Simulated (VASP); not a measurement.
Wanted: the native input for a VASP 6.6.1 run.

```
Task                   : single point
Functional             : PBEsol
Potentials or basis    : VASP PAW PBE potentials, release 64 (Mn_pv)
Cutoff                 : 520 eV
k mesh                 : 21 × 21 × 12
Occupations            : gaussian, width 0.15 eV
Spin                   : no spin polarisation
Dipole correction      : no
Further INCAR settings : ALGO = Fast; EDIFF = 1e-06; NBANDS = 20
```

The structure of Mn lies in POSCAR:

```
Mn
1.0
    2.4463910840      0.0000000000      0.0000000000
   -1.2231955420      2.1186368263      0.0000000000
    0.0000000000      0.0000000000      4.0261950000
Mn
2
Direct
    0.6666666667      0.3333333333      0.7500000000
    0.3333333333      0.6666666667      0.2500000000
```

This cell differs from its parent crystal: strain -0.015 along x and y, +0.000 along z.

One way to write it, as run:

INCAR

```
ALGO     = Fast           # electronic algorithm
EDIFF    = 1E-6           # SCF threshold, eV
ENCUT    = 520            # plane-wave cutoff, eV
GGA      = PS             # functional
ISIF     = 2              # what is computed and relaxed
ISMEAR   = 0              # smearing method
LASPH    = True           # aspherical terms in the spheres
LCHARG   = False          # write CHGCAR
LREAL    = False          # projectors in reciprocal space
LWAVE    = False          # write WAVECAR
NBANDS   = 20             # bands
NELM     = 100            # most SCF steps
PREC     = Accurate       # precision mode
SIGMA    = 0.15           # smearing width, eV
```

KPOINTS

```
k-points
0
Gamma
  21 21 12
```

Potentials or basis: VASP PAW PBE potentials, release 64 (Mn_pv).

Command:

```sh
$ cat potpaw_PBE.64/Mn_pv/POTCAR > POTCAR
$ mpirun -np 1 vasp_std > vasp.out
```

It gave:

```json
{
 "Pressure": "-3.1 GPa",
 "Band gap on the k mesh": "zero (band 13 reaches 11.65 eV, above the bottom of band 14 at 9.58 eV)"
}
```

Caveat: the cell differs from its parent crystal (strain -0.015 along x and y, +0.000 along z); the PAW data sets were made with another functional, which shifts forces and pressure a little; the run has no spin polarisation.

Wall time 2.1 min on 1 thread of Intel(R) Xeon(R) Platinum 8375C CPU @ 2.90GHz (Ice Lake), on a shared host, peak memory 0.21 GiB.
